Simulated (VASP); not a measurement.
# LiCl (Fm-3m) in VASP: settings compared, part 2 of 2

VASP 6.6.1. Earlier steps stand in the parts before.

## 3. Single point, PBE

Input file INCAR:

```
PREC     = Accurate       # precision mode
ENCUT    = 750            # plane-wave cutoff, eV
EDIFF    = 1E-6           # SCF threshold, eV
ISMEAR   = 0              # smearing method
SIGMA    = 0.01           # smearing width, eV
LREAL    = F              # projectors in reciprocal space
LASPH    = T              # aspherical terms in the spheres
NELM     = 120            # most SCF steps
ALGO     = Normal         # electronic algorithm
ISIF     = 2              # what is computed and relaxed
LWAVE    = F              # write WAVECAR
LCHARG   = F              # write CHGCAR
GGA      = PE             # functional
NBANDS   = 12             # bands
GGA_COMPAT= F
```

Input file KPOINTS:

```
regular mesh
0
Gamma
  10 10 10
```

Input file POSCAR:

```
LiCl
1.0
    0.0000000000      2.5560252063      2.5560252063
    2.5560252063      0.0000000000      2.5560252063
    2.5560252063      2.5560252063      0.0000000000
Li Cl
1 1
Direct
    0.0000000000      0.0000000000      0.0000000000
    0.5000000000      0.5000000000      0.5000000000
```

Potentials or basis: VASP PAW PBE potentials, release 64 (Li_sv, Cl).

Run with:

```console
cat potpaw_PBE.64/Li_sv/POTCAR potpaw_PBE.64/Cl/POTCAR > POTCAR
mpirun -np 1 vasp_std > vasp.out
```

OUTCAR:

```text
PREC = Accurate
   ENCUT = 750
   EDIFF = 1E-6
   ISMEAR = 0
   LREAL = F
   LASPH = T
   NELM = 120
   ISIF = 2
   GGA = PE

 ion  position               nearest neighbor table
   1  0.000  0.000  0.000-   2 2.56   2 2.56   2 2.56   2 2.56   2 2.56   2 2.56
   2  0.500  0.500  0.500-   1 2.56   1 2.56   1 2.56   1 2.56   1 2.56   1 2.56

  LATTYP: Found a face centered cubic cell.
 ALAT       =     5.1120504126

  Lattice vectors:

 A1 = (   0.0000000000,   2.5560252063,   2.5560252063)
 A2 = (   2.5560252063,   0.0000000000,   2.5560252063)
 A3 = (   2.5560252063,   2.5560252063,   0.0000000000)

Analysis of symmetry for initial positions (statically):
=====================================================================
 Subroutine PRICEL returns:
 Original cell was already a primitive cell.

 Routine SETGRP: Setting up the symmetry group for a
 face centered cubic supercell.

 Subroutine GETGRP returns: Found 48 space group operations
 (whereof 48 operations were pure point group operations)
 out of a pool of 48 trial point group operations.

The static configuration has the point symmetry O_h .

Analysis of symmetry for dynamics (positions and initial velocities):
[... 166 lines left out ...]
 k-point     1 :       0.0000    0.0000    0.0000
  band No.  band energies     occupation
      1     -42.8403      2.00000
      2     -12.7776      2.00000
      3       0.6556      2.00000
      4       0.6556      2.00000
      5       0.6556      2.00000
      6       7.0497      0.00000
      7      12.6032      0.00000
      8      12.6032      0.00000
      9      12.6032      0.00000
     10      15.2484      0.00000
     11      15.2498      0.00000
     12      15.2668      0.00000
[... 331 lines left out ...]
 k-point    24 :       0.4000    0.3000    0.0000
  band No.  band energies     occupation
      1     -42.8374      2.00000
      2     -12.1359      2.00000
      3      -1.7080      2.00000
      4      -0.3469      2.00000
      5      -0.2162      2.00000
      6       9.0374      0.00000
      7       9.6378      0.00000
      8      11.2997      0.00000
      9      13.3879      0.00000
     10      14.3080      0.00000
     11      17.6494      0.00000
     12      19.5686      0.00000

 [... further k-points ...]
[... 5 lines left out ...]
  --------------------------------------------------------------------------------------
  -------------------------------------------------------------------------------------
  Total        0.1378991      0.1378991      0.1378991      0.0000000      0.0000000      0.0000000
  in kB        6.6152565      6.6152565      6.6152565      0.0000000      0.0000000      0.0000000
  external PRESSURE =       6.6152565 kB  Pullay stress =       0.0000000 kB

 VOLUME and BASIS-vectors are now :
 -----------------------------------------------------------------------------
  energy-cutoff  :      750.00
  volume of cell :       33.40
      direct lattice vectors                 reciprocal lattice vectors
     0.000000000  2.556025206  2.556025206    -0.195616224  0.195616224  0.195616224
     2.556025206  0.000000000  2.556025206     0.195616224 -0.195616224  0.195616224
     2.556025206  2.556025206  0.000000000     0.195616224  0.195616224 -0.195616224

 POSITION                                       TOTAL-FORCE (eV/Angst)
 -----------------------------------------------------------------------------------
      0.00000      0.00000      0.00000        -0.000000      0.000000      0.000000
      2.55603      2.55603      2.55603         0.000000     -0.000000      0.000000
 -----------------------------------------------------------------------------------
    total drift:                               -0.000000     -0.000000      0.000000

  FREE ENERGIE OF THE ION-ELECTRON SYSTEM (eV)
  ---------------------------------------------------
  free  energy   TOTEN  =        -7.3822495052 eV

  energy  without entropy=       -7.3822495052  energy(sigma->0) =       -7.38224951
```

OSZICAR:

```text
N       E                     dE             d eps       ncg     rms          rms(c)
DAV:   1     0.496629340961E+02    0.49663E+02   -0.49919E+03  1128   0.100E+03
DAV:   2    -0.437992327979E+01   -0.54043E+02   -0.50633E+02  1404   0.160E+02
DAV:   3    -0.736474078031E+01   -0.29848E+01   -0.29756E+01  1516   0.395E+01
DAV:   4    -0.744501956849E+01   -0.80279E-01   -0.80239E-01  1608   0.635E+00
DAV:   5    -0.744585020064E+01   -0.83063E-03   -0.83053E-03  1464   0.632E-01    0.241E+00
DAV:   6    -0.737692487484E+01    0.68925E-01   -0.15016E-01  1456   0.179E+00    0.171E+00
DAV:   7    -0.737824081040E+01   -0.13159E-02   -0.47432E-02  1652   0.118E+00    0.924E-01
DAV:   8    -0.738221820545E+01   -0.39774E-02   -0.63495E-03  1364   0.580E-01    0.152E-01
DAV:   9    -0.738218912280E+01    0.29083E-04   -0.17507E-04  1396   0.974E-02    0.559E-02
DAV:  10    -0.738225294403E+01   -0.63821E-04   -0.11011E-04  1296   0.704E-02    0.512E-02
DAV:  11    -0.738224949572E+01    0.34483E-05   -0.13208E-05  1452   0.219E-02    0.175E-03
DAV:  12    -0.738224950518E+01   -0.94590E-08   -0.51568E-07  1236   0.527E-03
   1 F= -.73822495E+01 E0= -.73822495E+01  d E =-.616379-153
```

stdout:

```text
POSCAR found type information on POSCAR LiCl
 POSCAR found :  2 types and       2 ions
 scaLAPACK will be used
 LDA part: xc-table for (Slater+PW92), standard interpolation
 POSCAR, INCAR and KPOINTS ok, starting setup
 FFT: planning ... GRIDC
 FFT: planning ... GRID_SOFT
 FFT: planning ... GRID
 WAVECAR not read
 entering main loop
```

Wall time 15 s (1 thread of Intel Xeon Platinum 8375C at 2.90GHz (Ice Lake), shared host); peak memory 0.18 GiB.

What came out:

| Item | Value |
| --- | --- |
| Free energy | -7.3822 eV |
| Pressure | 0.7 GPa |
| Band gap on the k mesh | 6.39 eV |

A k mesh can miss the band edges.
